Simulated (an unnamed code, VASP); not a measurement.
## Al3Cu: VASP beside the unnamed code

File INCAR:

```
SYSTEM = Al3Cu
ALGO = Normal
EDIFF = 1E-6
ENCUT = 520
GGA = CA
ISIF = 2
ISMEAR = -1
LASPH = .True.
LCHARG = .False.
LREAL = .False.
LWAVE = .False.
NBANDS = 18
NELM = 60
PREC = Accurate
SIGMA = 0.1
```

The input KPOINTS:

```
k-points
0
Gamma
  6 6 2
  0 0 0
```

File POSCAR:

```
Al3Cu
1.0
    2.8250458343     -0.0172311853     -0.0083360601
   -0.0172311853      2.8067364520     -0.0391445408
   -0.0225323205     -0.1058529880      7.4653860536
Al Cu
3 1
Direct
    0.9728900000      0.0030600000      0.4956600000
    0.4538000000      0.4812300000      0.2103600000
    0.4852600000      0.4662400000      0.7828800000
    0.9996200000      0.9721600000      0.9988500000
```

Input for the unnamed code:

```yaml
crystal:
  lattice:
    - [2.8250458342867493, -0.017231185255264313, -0.008336060074244322]
    - [-0.017231185255264313, 2.8067364520398463, -0.03914454077977484]
    - [-0.022532320464155015, -0.10585298798468569, 7.465386053579568]
  atoms:
    - { symbol: Al, position: [0.97289, 0.00306, 0.49566] }
    - { symbol: Al, position: [0.4538, 0.48123, 0.21036] }
    - { symbol: Al, position: [0.48526, 0.46624, 0.78288] }
    - { symbol: Cu, position: [0.99962, 0.97216, 0.99885] }
basis:
  ecutwfc: 540.0
  xc_grid: 2
kpoints:
  mp_grid:
    grid: [6, 6, 2]
hamiltonian:
  xc: lda
scf:
  convergence:
    dr2_threshold: 1.0e-09
  occupations:
    method: fermi_dirac
    width: 0.1
output:
  forces: true
  stress: true
```

Alike in both runs: task single point; functional LDA; k mesh 6 × 6 × 2; occupations fermi-dirac, width 0.1 eV; no spin polarisation.

|  | VASP | unnamed code |
| --- | --- | --- |
| version | VASP 6.6.1 | unnamed code |
| potentials or method | VASP PAW LDA potentials, release 64 (Al, Cu), cutoff 520 eV | plane waves, PAW |
| valence electrons in the cell | 20 | 28 |

```tsv
	VASP	unnamed code	unnamed code less VASP
pressure (GPa)	-2.5	-2.9	-0.43
traceless stress, the component that is largest in VASP (GPa)	1.12	1.12	+0.005
rms of the force components (eV/Å)	0.219	0.211	-0.0076
```

LDA's correlation is that of Perdew and Zunger in VASP and of Perdew and Wang (1992) in the unnamed code. Atom by atom the forces differ by 0.010 eV/Å (rms over components). VASP's potentials hold 20 valence electrons a cell and the unnamed code's 28, so a difference there can come from the potentials and not from the codes. The unnamed code's warnings: stress scf threshold loose.

The k mesh is coarse, so the values compare programs but aren't converged.
